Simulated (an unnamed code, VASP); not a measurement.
## One calculation of BRu4, two programs

```
B Ru
1.0
    -2.59058    2.59058    2.59058
     2.59058   -2.59058    2.59058
     2.59058    2.59058   -2.59058
B Ru
1 4
Direct
  0.00000 0.00000 0.00000
  0.50000 0.50000 0.50000
  0.00000 0.00000 0.50000
  0.00000 0.50000 0.00000
  0.50000 0.00000 0.00000
```

Alike in both runs: task single point; functional PBE; k mesh 6 × 6 × 6; occupations gaussian, width 0.1 eV; collinear spin.

```csv
,VASP,unnamed code
version,VASP 6.6.1,unnamed code
potentials or method,"VASP PAW PBE potentials, release 64 (B, Ru_pv)","scalar-relativistic, plane waves, PAW"
plane-wave cutoff (eV),520,420
valence electrons in the cell,59,67
```

The unnamed code gave:

```
gap on the k mesh at the Fermi level (eV)                     : none
pressure (GPa)                                                : 0.2
net moment per atom (μB)                                      : 0.25
size of the moment on the site where the two differ most (μB) : 0.24
```

Problem. What did VASP give for the same quantities?

Solution. gap on the k mesh at the Fermi level (eV): none; pressure (GPa): 0.2; net moment per atom (μB): 0.24; size of the moment on the site where the two differ most (μB): 0.29.

Site moments also hang on the region over which each program counts them. A gap of «none» marks a metal or a gap that the smearing closes. VASP's potentials hold 59 valence electrons a cell and the unnamed code's 67, so a difference there can come from the potentials and not from the codes.

Cost of the runs:

|  | VASP | unnamed code |
| --- | --- | --- |
| wall time | not given | 11 s |
| run on | 1 core | 1 thread |
| processor | AMD EPYC 7R43 (Zen 3) | Intel Xeon at 2.7 GHz |
| launch command | `mpirun -np 1 vasp_std > vasp.out` | `dft run input.yaml --threads 1 --pin off --max-ram 2560MiB --backend cpu --events-out ev --progress --plain --runs-dir out` |

Each run was timed once on a host shared with other jobs, which can slow it. A run may also have computed things that aren't shown. The unnamed code was a development build. These times show the scale of the cost.
